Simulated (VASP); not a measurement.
# SiO2 (P4_12_12) in VASP: further runs, part 2 of 2

VASP 6.6.1. Earlier steps stand in the parts before.

### 3 Electric field gradients, r2SCAN

POSCAR reads:

```
SiO2
1.0
    4.9709000000      0.0000000000      0.0000000000
    0.0000000000      4.9709000000      0.0000000000
    0.0000000000      0.0000000000      6.9278000000
Si O
4 8
Direct
    0.3054739809      0.3054739809      0.0000000000
    0.1945260191      0.8054739809      0.2500000000
    0.6945260191      0.6945260191      0.5000000000
    0.8054739809      0.1945260191      0.7500000000
    0.2364627563      0.1167944302      0.1852238818
    0.3832055698      0.7364627563      0.4352238818
    0.7635372437      0.8832055698      0.6852238818
    0.6167944302      0.2635372437      0.9352238818
    0.7364627563      0.3832055698      0.5647761182
    0.8832055698      0.7635372437      0.3147761182
    0.2635372437      0.6167944302      0.0647761182
    0.1167944302      0.2364627563      0.8147761182
```

INCAR.step1 reads:

```
  PREC = Accurate
  ENCUT = 520
  ISMEAR = -1
  SIGMA = 0.02
  LREAL = F
  LASPH = T
  NELM = 80
  NBANDS = 44
  GGA = PE
  ALGO = Normal
  EDIFF = 1E-4
  LWAVE = T
  LCHARG = F
```

INCAR.step2 reads:

```
  PREC = Accurate
  ENCUT = 520
  EDIFF = 1E-8
  ISMEAR = -1
  SIGMA = 0.02
  LREAL = F
  LASPH = T
  NELM = 80
  ALGO = Normal
  ISIF = 2
  LWAVE = F
  LCHARG = F
  METAGGA = R2SCAN
  LMIXTAU = T
  LEFG = T
  NBANDS = 44
  ISTART = 1
```

KPOINTS reads:

```
regular mesh
0
Gamma
  5 5 4
```

Potentials or basis: VASP PAW PBE potentials, release 64 (Si, O).

Command:

```console
cat potpaw_PBE.64/Si/POTCAR potpaw_PBE.64/O/POTCAR > POTCAR
cp INCAR.step1 INCAR
mpirun -np 1 vasp_std > vasp.out
cp INCAR.step2 INCAR
mpirun -np 1 vasp_std > vasp.out
```

OUTCAR:

```text
PREC = Accurate
   ENCUT = 520
   EDIFF = 1E-8
   ISMEAR = -1
   LREAL = F
   LASPH = T
   NELM = 80
   ISIF = 2
   METAGGA = R2SCAN
   ISTART = 1

 ion  position               nearest neighbor table
   1  0.305  0.305  0.000-   8 1.62  11 1.62   5 1.63  12 1.63   2 3.08   4 3.08   2 3.08   4 3.08

   2  0.195  0.805  0.250-   5 1.62  10 1.62   6 1.63  11 1.63   1 3.08   3 3.08   1 3.08   3 3.08

   3  0.695  0.695  0.500-   6 1.62   9 1.62   7 1.63  10 1.63   2 3.08   4 3.08   4 3.08   2 3.08

   4  0.805  0.195  0.750-   7 1.62  12 1.62   9 1.63   8 1.63   1 3.08   3 3.08   3 3.08   1 3.08

   5  0.236  0.117  0.185-   2 1.62   1 1.63
   6  0.383  0.736  0.435-   3 1.62   2 1.63
   7  0.764  0.883  0.685-   4 1.62   3 1.63
   8  0.617  0.264  0.935-   1 1.62   4 1.63
   9  0.736  0.383  0.565-   3 1.62   4 1.63
  10  0.883  0.764  0.315-   2 1.62   3 1.63
  11  0.264  0.617  0.065-   1 1.62   2 1.63
  12  0.117  0.236  0.815-   4 1.62   1 1.63

  LATTYP: Found a simple tetragonal cell.
 ALAT       =     4.9709000000
 C/A-ratio  =     1.3936711662

  Lattice vectors:

 A1 = (   4.9709000000,   0.0000000000,   0.0000000000)
 A2 = (   0.0000000000,   4.9709000000,   0.0000000000)
 A3 = (   0.0000000000,   0.0000000000,   6.9278000000)

Analysis of symmetry for initial positions (statically):
=====================================================================
 Subroutine PRICEL returns:
 Original cell was already a primitive cell.

 Routine SETGRP: Setting up the symmetry group for a
 simple tetragonal supercell.

 Subroutine GETGRP returns: Found  8 space group operations
 (whereof  2 operations were pure point group operations)
 out of a pool of 16 trial point group operations.

The static configuration has the point symmetry C_2 .
 The point group associated with its full space group is D_4 .
[... 1053 lines left out ...]
      1.17543      0.58057      1.28319         0.048622     -0.140902     -0.253454
      1.90488      3.66088      3.01514         0.140902      0.048622     -0.253454
      3.79547      4.39033      4.74709        -0.048622      0.140902     -0.253454
      3.06602      1.31002      6.47904        -0.140902     -0.048622     -0.253454
      3.66088      1.90488      3.91266         0.048622      0.140902      0.253454
      4.39033      3.79547      2.18071         0.140902     -0.048622      0.253454
      1.31002      3.06602      0.44876        -0.048622     -0.140902      0.253454
      0.58057      1.17543      5.64461        -0.140902      0.048622      0.253454
 -----------------------------------------------------------------------------------
    total drift:                               -0.000000      0.000000     -0.000000

  FREE ENERGIE OF THE ION-ELECTRON SYSTEM (eV)
  ---------------------------------------------------
  free  energy   TOTEN  =      -119.1205451820 eV

  energy  without entropy=     -119.1205451820  energy(sigma->0) =     -119.12054518

 Electric field gradients (V/A^2)
---------------------------------------------------------------------
 ion       V_xx      V_yy      V_zz      V_xy      V_xz      V_yz
---------------------------------------------------------------------
   1       0.128     0.128    -0.257     0.340     2.807    -2.807
   2       0.128     0.128    -0.257    -0.340     2.807     2.807
   3       0.128     0.128    -0.257     0.340    -2.807     2.807
   4       0.128     0.128    -0.257    -0.340    -2.807    -2.807
   5     -48.633    43.964     4.670    19.567   -15.141   -56.568
   6      43.964   -48.633     4.670   -19.567    56.568   -15.141
   7     -48.633    43.964     4.670    19.567    15.141    56.568
   8      43.964   -48.633     4.670   -19.567   -56.568    15.141
   9     -48.633    43.964     4.670   -19.567    15.141   -56.568
  10      43.964   -48.633     4.670    19.567   -56.568   -15.141
  11     -48.633    43.964     4.670   -19.567   -15.141    56.568
  12      43.964   -48.633     4.670    19.567    56.568    15.141
---------------------------------------------------------------------

 Electric field gradients after diagonalization (V/A^2)
 (convention: |V_zz| > |V_xx| > |V_yy|)
----------------------------------------------------------------------
 ion       V_xx      V_yy      V_zz     asymmetry (V_yy - V_xx)/ V_zz
----------------------------------------------------------------------
   1       3.736     0.468    -4.204       0.777
   2       3.736     0.468    -4.204       0.777
   3       3.736     0.468    -4.204       0.777
   4       3.736     0.468    -4.204       0.777
   5     -53.139   -35.512    88.651       0.199
   6     -53.139   -35.512    88.651       0.199
   7     -53.139   -35.512    88.651       0.199
   8     -53.139   -35.512    88.651       0.199
   9     -53.139   -35.512    88.651       0.199
  10     -53.139   -35.512    88.651       0.199
  11     -53.139   -35.512    88.651       0.199
  12     -53.139   -35.512    88.651       0.199
----------------------------------------------------------------------

           NMR quadrupolar parameters

 Cq : quadrupolar parameter    Cq=e*Q*V_zz/h
 eta: asymmetry parameters     (V_yy - V_xx)/ V_zz
 Q  : nuclear electric quadrupole moment in mb (millibarn)
----------------------------------------------------------------------
 ion       Cq(MHz)       eta       Q (mb)
----------------------------------------------------------------------
   1      -0.010       0.777       1.000
   2      -0.010       0.777       1.000
   3      -0.010       0.777       1.000
   4      -0.010       0.777       1.000
   5       0.214       0.199       1.000
   6       0.214       0.199       1.000
   7       0.214       0.199       1.000
   8       0.214       0.199       1.000
   9       0.214       0.199       1.000
  10       0.214       0.199       1.000
  11       0.214       0.199       1.000
  12       0.214       0.199       1.000
----------------------------------------------------------------------
```

OUTCAR.step1:

```text
PREC = Accurate
   ENCUT = 520
   ISMEAR = -1
   LREAL = F
   LASPH = T
[... 1103 lines left out ...]
      3.66088      1.90488      3.91266         0.010936     -0.011386      0.009914
      4.39033      3.79547      2.18071        -0.011386     -0.010936      0.009914
      1.31002      3.06602      0.44876        -0.010936      0.011386      0.009914
      0.58057      1.17543      5.64461         0.011386      0.010936      0.009914
 -----------------------------------------------------------------------------------
    total drift:                               -0.000000      0.000000     -0.000000

  FREE ENERGIE OF THE ION-ELECTRON SYSTEM (eV)
  ---------------------------------------------------
  free  energy   TOTEN  =       -94.8876394552 eV

  energy  without entropy=      -94.8876394552  energy(sigma->0) =      -94.88763946
```

OSZICAR.step1:

```text
N       E                     dE             d eps       ncg     rms          rms(c)
DAV:   1     0.408216238831E+03    0.40822E+03   -0.32927E+04  1584   0.133E+03
DAV:   2    -0.755935814828E+02   -0.48381E+03   -0.46739E+03  2004   0.313E+02
DAV:   3    -0.107076220493E+03   -0.31483E+02   -0.31327E+02  1920   0.848E+01
DAV:   4    -0.107496455923E+03   -0.42024E+00   -0.41945E+00  1976   0.108E+01
DAV:   5    -0.107504027224E+03   -0.75713E-02   -0.75658E-02  1952   0.141E+00    0.287E+01
DAV:   6    -0.948340791986E+02    0.12670E+02   -0.48993E+01  1872   0.322E+01    0.136E+01
DAV:   7    -0.948737769714E+02   -0.39698E-01   -0.14250E+00  1888   0.504E+00    0.499E+00
DAV:   8    -0.948710942718E+02    0.26827E-02   -0.66047E-02  1920   0.162E+00    0.197E+00
DAV:   9    -0.948854065655E+02   -0.14312E-01   -0.37912E-02  1780   0.119E+00    0.363E-01
DAV:  10    -0.948876829562E+02   -0.22764E-02   -0.45790E-03  1832   0.318E-01    0.122E-01
DAV:  11    -0.948876284549E+02    0.54501E-04   -0.11580E-03  1896   0.177E-01    0.147E-02
DAV:  12    -0.948876394552E+02   -0.11000E-04   -0.29028E-05  1188   0.281E-02
   1 F= -.94887639E+02 E0= -.94887639E+02  d E =-.471216E-12
```

It took 8.5 min on 1 thread of Intel Xeon Platinum 8488C (Sapphire Rapids), shared host; peak memory 0.35 GiB.

What came out:

```
Free energy                             : -119.1205 eV
Pressure                                : -3.3 GPa
Largest force                           : 0.294 eV/Å
Band gap on the k mesh                  : 6.27 eV
Largest electric field gradient by atom : Si -4.2; O +88.7 V/Å²
```

Forces in eV/Å, atoms in the order of the input:
```
Si   0.034  0.034  0.000
Si  -0.034  0.034  0.000
Si  -0.034 -0.034  0.000
Si   0.034 -0.034  0.000
O    0.049 -0.141 -0.253
O    0.141  0.049 -0.253
O   -0.049  0.141 -0.253
O   -0.141 -0.049 -0.253
O    0.049  0.141  0.253
O    0.141 -0.049  0.253
O   -0.049 -0.141  0.253
O   -0.141  0.049  0.253
```

Stress tensor (GPa, compression positive):
```
-3.07  0.00  0.00
 0.00 -3.07  0.00
 0.00  0.00 -3.87
```

Electric field gradients, principal values (V/Å²):
```tsv
atom	least	middle	greatest (by size)
1 Si	0.468	3.736	-4.204
2 Si	0.468	3.736	-4.204
3 Si	0.468	3.736	-4.204
4 Si	0.468	3.736	-4.204
5 O	-35.512	-53.139	88.651
6 O	-35.512	-53.139	88.651
7 O	-35.512	-53.139	88.651
8 O	-35.512	-53.139	88.651
9 O	-35.512	-53.139	88.651
10 O	-35.512	-53.139	88.651
11 O	-35.512	-53.139	88.651
12 O	-35.512	-53.139	88.651
```

Caveat: the cell stands under tension; without QUAD_EFG the Cq values of the log hold for a quadrupole moment of 1 mb, not for the nuclei; the PAW data sets were made with another functional, which shifts forces and pressure a little.
